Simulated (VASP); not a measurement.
# B5Ru3 (P6/mmm) in VASP: notebook

The runs below take B5Ru3 through single point, with PBE.

All numbers are computed with VASP 6.6.1; they aren't measurements. Logs are shortened: lines on timing, memory, paths and dates and some standing lists are left out, and cuts for length are marked.

## Step 1: The cell of the first run

Symmetry: P6/mmm, No. 191, hexagonal system. Conventional cell: a = 5.093 Å, b = 5.093 Å, c = 4.033 Å, α = 90.00°, β = 90.00°, γ = 120.00°. B (site symmetry mmm) has 2 Ru at 2.02 Å and 6 B at 2.55 Å within 2.7 Å. Within 2.7 Å of B (site symmetry 6/mmm) lie 8 B at 2.02 to 2.55 Å. Within 2.7 Å of B (site symmetry 6/mmm) lie 2 B at 2.02 Å and 6 Ru at 2.55 Å. Ru (site symmetry mmm) has 4 B at 2.02 to 2.55 Å and 4 Ru at 2.55 Å within 2.7 Å.

The cell was generated, and may not be a known phase.

## Step 2: Single point, PBE

INCAR

```
SYSTEM = B5Ru3
PREC     = Accurate       ! precision mode
ENCUT    = 500            ! plane-wave cutoff, eV
EDIFF    = 1E-6           ! SCF threshold, eV
ISMEAR   = 0              ! smearing method
SIGMA    = 0.2            ! smearing width, eV
LREAL    = .FALSE.        ! projectors in reciprocal space
LASPH    = .TRUE.         ! aspherical terms in the spheres
NELM     = 120            ! most SCF steps
ALGO     = Normal         ! electronic algorithm
ISIF     = 2              ! what is computed and relaxed
LWAVE    = .FALSE.        ! write WAVECAR
LCHARG   = .TRUE.         ! write CHGCAR
GGA      = PE             ! functional
LELF     = .TRUE.         ! ELF
LVHAR    = .TRUE.       
NBANDS   = 38             ! bands
GGA_COMPAT= .FALSE.
```

KPOINTS

```
regular mesh
0
G
  4 4 4
  0 0 0
```

POSCAR

```
B5Ru3
1.0
    5.0926928352      0.0000000031      0.0000000000
   -2.5463464203      4.4104013674      0.0000000000
    0.0000000000      0.0000000000      4.0334586002
B Ru
5 3
Direct
    0.5000000000      0.0000000000      0.5000000000
    0.0000000000      0.5000000000      0.5000000000
    0.5000000000      0.5000000000      0.5000000000
    0.0000000000      0.0000000000      0.5000000000
    0.0000000000      0.0000000000      0.0000000000
    0.5000000000      0.0000000000      0.0000000000
    0.0000000000      0.5000000000      0.0000000000
    0.5000000000      0.5000000000      0.0000000000
```

Potentials or basis: VASP PAW PBE potentials, release 64 (B, Ru_pv).

On the command line:

```sh
$ cat potpaw_PBE.64/B/POTCAR potpaw_PBE.64/Ru_pv/POTCAR > POTCAR
$ mpirun -np 1 vasp_std > vasp.out
```

OUTCAR:

```text
SYSTEM = B5Ru3
   PREC = Accurate
   ENCUT = 500
   EDIFF = 1E-6
   ISMEAR = 0
   LREAL = .FALSE.
   LASPH = .TRUE.
   NELM = 120
   ISIF = 2
   GGA = PE

 ion  position               nearest neighbor table
   1  0.500  0.000  0.500-   6 2.02   6 2.02
   2  0.000  0.500  0.500-   7 2.02   7 2.02
   3  0.500  0.500  0.500-   8 2.02   8 2.02
   4  0.000  0.000  0.500-   5 2.02   5 2.02
   5  0.000  0.000  0.000-   4 2.02   4 2.02   8 2.55   8 2.55   6 2.55   6 2.55   7 2.55   7 2.55

   6  0.500  0.000  0.000-   1 2.02   1 2.02   7 2.55   7 2.55   5 2.55   5 2.55   8 2.55   8 2.55

   7  0.000  0.500  0.000-   2 2.02   2 2.02   6 2.55   6 2.55   8 2.55   8 2.55   5 2.55   5 2.55

   8  0.500  0.500  0.000-   3 2.02   3 2.02   5 2.55   5 2.55   7 2.55   7 2.55   6 2.55   6 2.55

  LATTYP: Found a hexagonal cell.
 ALAT       =     5.0926928352
 C/A-ratio  =     0.7920090079

  Lattice vectors:

 A1 = (   5.0926928352,   0.0000000031,   0.0000000000)
 A2 = (  -2.5463464203,   4.4104013674,   0.0000000000)
 A3 = (   0.0000000000,   0.0000000000,   4.0334586002)

Analysis of symmetry for initial positions (statically):
=====================================================================
 Subroutine PRICEL returns:
 Original cell was already a primitive cell.

 Routine SETGRP: Setting up the symmetry group for a
 hexagonal supercell.

 Subroutine GETGRP returns: Found 24 space group operations
 (whereof 24 operations were pure point group operations)
 out of a pool of 24 trial point group operations.

The static configuration has the point symmetry D_6h.

Analysis of symmetry for dynamics (positions and initial velocities):
=====================================================================
 Subroutine PRICEL returns:
 Original cell was already a primitive cell.

 Routine SETGRP: Setting up the symmetry group for a
 hexagonal supercell.

 Subroutine GETGRP returns: Found 24 space group operations
 (whereof 24 operations were pure point group operations)
 out of a pool of 24 trial point group operations.

The dynamic configuration has the point symmetry D_6h.

 Subroutine INISYM returns: Found 24 space group operations
 (whereof 24 operations are pure point group operations),
 and found     1 'primitive' translations

----------------------------------------------------------------------------------------

                                     Primitive cell

  volume of cell :      90.5948

  direct lattice vectors                    reciprocal lattice vectors
     5.092692835  0.000000003  0.000000000     0.196359771  0.113368367  0.000000000
    -2.546346420  4.410401367  0.000000000    -0.000000000  0.226736734  0.000000000
     0.000000000  0.000000000  4.033458600     0.000000000  0.000000000  0.247926184

  length of vectors
     5.092692835  5.092692835  4.033458600     0.226736734  0.226736734  0.247926184

  position of ions in fractional coordinates (direct lattice)
     0.500000000  0.000000000  0.500000000
     0.000000000  0.500000000  0.500000000
     0.500000000  0.500000000  0.500000000
     0.000000000  0.000000000  0.500000000
     0.000000000  0.000000000  0.000000000
     0.500000000  0.000000000  0.000000000
     0.000000000  0.500000000  0.000000000
     0.500000000  0.500000000  0.000000000

  ion indices of the primitive-cell ions
   primitive index   ion index
                 1           1
                 2           2
                 3           3
                 4           4
                 5           5
                 6           6
                 7           7
                 8           8

----------------------------------------------------------------------------------------

 KPOINTS: regular mesh

Automatic generation of k-mesh.
 Grid dimensions read from file:
 generate k-points for:    4    4    4

 Generating k-lattice:

  Cartesian coordinates                     Fractional coordinates (reciprocal lattice)
     0.049089943  0.028342092  0.000000000     0.250000000  0.000000000  0.000000000
    -0.000000000  0.056684183  0.000000000     0.000000000  0.250000000  0.000000000
     0.000000000  0.000000000  0.061981546     0.000000000  0.000000000  0.250000000

  Length of vectors
     0.056684183  0.056684183  0.061981546

  Shift w.r.t. Gamma in fractional coordinates (k-lattice)
     0.000000000  0.000000000  0.000000000

 Subroutine IBZKPT returns following result:
 ===========================================

 Found     12 irreducible k-points:

 Following reciprocal coordinates:
            Coordinates               Weight
  0.000000  0.000000  0.000000      1.000000
  0.250000  0.000000  0.000000      6.000000
  0.500000  0.000000  0.000000      3.000000
  0.250000  0.250000  0.000000      6.000000
  0.000000  0.000000  0.250000      2.000000
  0.250000  0.000000  0.250000     12.000000
  0.500000  0.000000  0.250000      6.000000
  0.250000  0.250000  0.250000     12.000000
  0.000000  0.000000  0.500000      1.000000
  0.250000  0.000000  0.500000      6.000000
  0.500000  0.000000  0.500000      3.000000
  0.250000  0.250000  0.500000      6.000000
   k-points           NKPTS =     12   k-points in BZ     NKDIM =     12   number of bands    NBANDS=     38
   number of dos      NEDOS =    301   number of ions     NIONS =      8
   total plane-waves  NPLWV =  48000
   dimension x,y,z NGX =    40 NGY =   40 NGZ =   30
   dimension x,y,z NGXF=    80 NGYF=   80 NGZF=   60
   ions per type =               5   3
   NGX,Y,Z   is equivalent  to a cutoff of  13.06, 13.06, 12.37 a.u.
   NGXF,Y,Z  is equivalent  to a cutoff of  26.12, 26.12, 24.73 a.u.
 SYSTEM =  B5Ru3
   PREC   = accura    normal or accurate (medium, high low for compatibility)
   ISTART =      0    job   : 0-new  1-cont  2-samecut
   ICHARG =      2    charge: 1-file 2-atom 10-const
   ISPIN  =      1    spin polarized calculation?
   LNONCOLLINEAR =      F non collinear calculations
   LSORBIT =      F    spin-orbit coupling
   LASPH  =      T    aspherical Exc in radial PAW
   ENCUT  =  500.0 eV  36.75 Ry    6.06 a.u.   9.29  9.29  7.35*2*pi/ulx,y,z
   NELM   =    120;   NELMIN=  2; NELMDL= -5     # of ELM steps
   EDIFF  = 0.1E-05   stopping-criterion for ELM
   LREAL  =      F    real-space projection
   EDIFFG = 0.1E-04   stopping-criterion for IOM
   NSW    =      0    number of steps for IOM
   IBRION =     -1    ionic relax: 0-MD 1-quasi-New 2-CG
   NFREE  =      0    steps in history (QN), initial steepest desc. (CG)
   ISIF   =      2    stress and relaxation
   ISYM   =      2    0-nonsym 1-usesym 2-fastsym
   POTIM  = 0.5000    time-step for ionic-motion
   TEBEG  =    0.0;   TEEND  =   0.0 temperature during run
   PSTRESS=    0.0 pullay stress
   NELECT =      57.0000    total number of electrons
   NUPDOWN=      -1.0000    fix difference up-down
   EMIN   =  10.00;   EMAX   =-10.00  energy-range for DOS
   EFERMI =   0.00;   METHOD = LEGACY
   ISMEAR =     0;   SIGMA  =   0.20  broadening in eV -4-tet -1-fermi 0-gaus
   EFERMI_NEDOS =   21; number of points for ismear=-14 and -15
   IALGO  =     38    algorithm
   IMIX   =      4    mixing-type and parameters
     AMIX     =   0.40;   BMIX     =  1.00
     AMIX_MAG =   1.60;   BMIX_MAG =  1.00
  volume/ion in A,a.u.               =      11.32        76.42
  Fermi-wavevector in a.u.,A,eV,Ry     =   1.402810  2.650926 26.774560  1.967875
  Thomas-Fermi vector in A             =   2.525534
   LORBIT       =      0    0 simple, 1 ext, 2 COOP (PROOUT), +10 PAW based schemes
   GGA     = PE    functional components
   LHFCALC =     F    Hartree Fock is set to
   AEXX    =    0.0000 exact exchange contribution
   IVDW    =     0    specifies the selected vdW correction
   LEPSILON=     F    determine dielectric tensor
   LRPA    =     F    only Hartree local field effects (RPA)
 non-spin polarized calculation
 Gauss-broadening in eV      SIGMA  =   0.20
  energy-cutoff  :      500.00
  volume of cell :       90.59
 maximum number of plane-waves:      2354
 NGX is ok and might be reduce to    40

 number of electron      57.0000001 magnetization

 Free energy of the ion-electron system (eV)
  ---------------------------------------------------
  ext. energy  EPLUGINS =         0.00000000
  ---------------------------------------------------
  free energy    TOTEN  =       -49.79711874 eV

  energy without entropy =      -49.60767871  energy(sigma->0) =      -49.70239873

 E-fermi :   7.9031     XC(G=0): -12.2215

 val. band max:        7.8899671661   @ k =   0.5000   0.0000   0.2500
 cond. band min:       7.9236526821   @ k =   0.5000   0.0000   0.5000
 fundamental gap:      0.0336855160
 Fermi energy:         7.9031091599

 k-point     1 :       0.0000    0.0000    0.0000
  band No.  band energies     occupation
      1     -35.4918      2.00000
      2     -35.0826      2.00000
      3     -35.0826      2.00000
      4     -34.8359      2.00000
      5     -34.6840      2.00000
      6     -34.6840      2.00000
[... 30 lines left out ...]
     37      12.2519      0.00000
     38      12.2519      0.00000

 k-point     2 :       0.2500    0.0000    0.0000
  band No.  band energies     occupation
      1     -35.3726      2.00000
      2     -35.0539      2.00000
      3     -34.9928      2.00000
      4     -34.8167      2.00000
      5     -34.7035      2.00000
      6     -34.6841      2.00000
[... 30 lines left out ...]
     37      11.3144      0.00000
     38      11.6049      0.00000
[... 367 lines left out ...]
     37      12.4092      0.00000
     38      12.8941      0.00000

 k-point    12 :       0.2500    0.2500    0.5000
  band No.  band energies     occupation
      1     -35.1920      2.00000
      2     -35.0254      2.00000
      3     -34.8021      2.00000
      4     -34.7987      2.00000
      5     -34.7840      2.00000
      6     -34.7326      2.00000
[... 30 lines left out ...]
     37      12.1209      0.00000
     38      13.1290      0.00000

------------------------ aborting loop because EDIFF is reached ----------------------------------------

  FORCE on cell =-STRESS in cart. coord.  units (eV):
  Direction    XX          YY          ZZ          XY          YZ          ZX
  --------------------------------------------------------------------------------------
  -------------------------------------------------------------------------------------
  Total        0.0913413      0.0913413     -0.1947655     -0.0000000      0.0000000     -0.0000000
  in kB        1.6153794      1.6153794     -3.4444462     -0.0000000      0.0000000     -0.0000000
  external PRESSURE =      -0.0712291 kB  Pullay stress =       0.0000000 kB

 VOLUME and BASIS-vectors are now :
 -----------------------------------------------------------------------------
  energy-cutoff  :      500.00
  volume of cell :       90.59
      direct lattice vectors                 reciprocal lattice vectors
     5.092692835  0.000000003  0.000000000     0.196359771  0.113368367  0.000000000
    -2.546346420  4.410401367  0.000000000    -0.000000000  0.226736734  0.000000000
     0.000000000  0.000000000  4.033458600     0.000000000  0.000000000  0.247926184

 POSITION                                       TOTAL-FORCE (eV/Angst)
 -----------------------------------------------------------------------------------
      2.54635      0.00000      2.01673        -0.000000      0.000000      0.000000
     -1.27317      2.20520      2.01673        -0.000000      0.000000      0.000000
      1.27317      2.20520      2.01673        -0.000000      0.000000      0.000000
      0.00000      0.00000      2.01673        -0.000000      0.000000      0.000000
      0.00000      0.00000      0.00000        -0.000000      0.000000      0.000000
      2.54635      0.00000      0.00000        -0.000000      0.000000      0.000000
     -1.27317      2.20520      0.00000        -0.000000      0.000000      0.000000
      1.27317      2.20520      0.00000         0.000000      0.000000      0.000000
 -----------------------------------------------------------------------------------
    total drift:                               -0.000000      0.000000     -0.000000

  FREE ENERGIE OF THE ION-ELECTRON SYSTEM (eV)
  ---------------------------------------------------
  free  energy   TOTEN  =       -49.7971187409 eV

  energy  without entropy=      -49.6076787097  energy(sigma->0) =      -49.70239873
```

Wall time 35 s (1 thread of Intel Xeon 8481C, shared host); peak memory 0.21 GiB.

Results:

| Item | Value |
| --- | --- |
| Free energy | -49.7971 eV |
| Pressure | 0.0 GPa |
| Band gap on the k mesh | zero (an odd number of electrons rules out a gap without spin polarisation) |

Caveat: the k points lie up to 0.39 Å⁻¹ apart, too coarse for converged energies and pressures of a metal; an odd number of electrons without spin polarisation forces a metal; a magnetic or distorted state may lie lower.

## Step 3: Single point, PBE

This run uses another cell than the first one, of 21.58 Å³/atom.

INCAR

```
ALGO = Normal
EDIFF = 1E-6
ENCUT = 500
GGA = PE
GGA_COMPAT = F
ISIF = 2
ISMEAR = 0
LASPH = T
LCHARG = T
LELF = T
LREAL = F
LVHAR = T
LWAVE = F
NBANDS = 38
NELM = 120
PREC = Accurate
SIGMA = 0.2
```

KPOINTS

```
k-points
0
Gamma
  5 5 3
```

POSCAR

```
B5Ru3
1.0
    5.4596613091      0.0000000000      0.0000000000
   -2.7298306546      4.7282053898      0.0000000000
    0.0000000000      0.0000000000      6.6888692704
B Ru
5 3
Direct
    0.5000000000      0.0000000000      0.0000000000
    0.0000000000      0.5000000000      0.0000000000
    0.5000000000      0.5000000000      0.0000000000
    0.3333333333      0.6666666667      0.0000000000
    0.6666666667      0.3333333333      0.0000000000
    0.0000000000      0.0000000000      0.6542985287
    0.0000000000      0.0000000000      0.3457014713
    0.0000000000      0.0000000000      0.0000000000
```

Potentials or basis: VASP PAW PBE potentials, release 64 (B, Ru_pv).

On the command line:

```sh
$ cat potpaw_PBE.64/B/POTCAR potpaw_PBE.64/Ru_pv/POTCAR > POTCAR
$ mpirun -np 1 vasp_std > vasp.out
```

It took 82 s on 1 thread of Intel Xeon 8481C, shared host; peak memory 0.28 GiB.

Results (log left out):

```
Free energy            : -45.7462 eV
Pressure               : 0.5 GPa
Largest force          : 0.781 eV/Å
Band gap on the k mesh : zero (an odd number of electrons rules out a gap without spin polarisation)
```

Forces on the atoms (eV/Å):
```
B    0.000  0.000  0.000
B    0.000  0.000  0.000
B    0.000  0.000  0.000
B    0.000  0.000  0.000
B    0.000  0.000  0.000
Ru   0.000  0.000  0.781
Ru   0.000  0.000 -0.781
Ru   0.000  0.000  0.000
```

Stress tensor (GPa, compression positive):
```
0.26 0.00 0.00
0.00 0.26 0.00
0.00 0.00 0.99
```

Levels at points of the mesh, in eV from the Fermi level:
```csv
k point,band 24,band 25,band 26,band 27,band 28,band 29,band 30,band 31,band 32,band 33
"(0.00, 0.00, 0.00)",-1.38,-0.36,-0.36,-0.10,-0.10,0.26,0.50,1.83,1.83,2.10
```

Caveat: an odd number of electrons without spin polarisation forces a metal; a magnetic or distorted state may lie lower.

The gap in the log of VASP goes by the Fermi energy; the results here count the filled bands.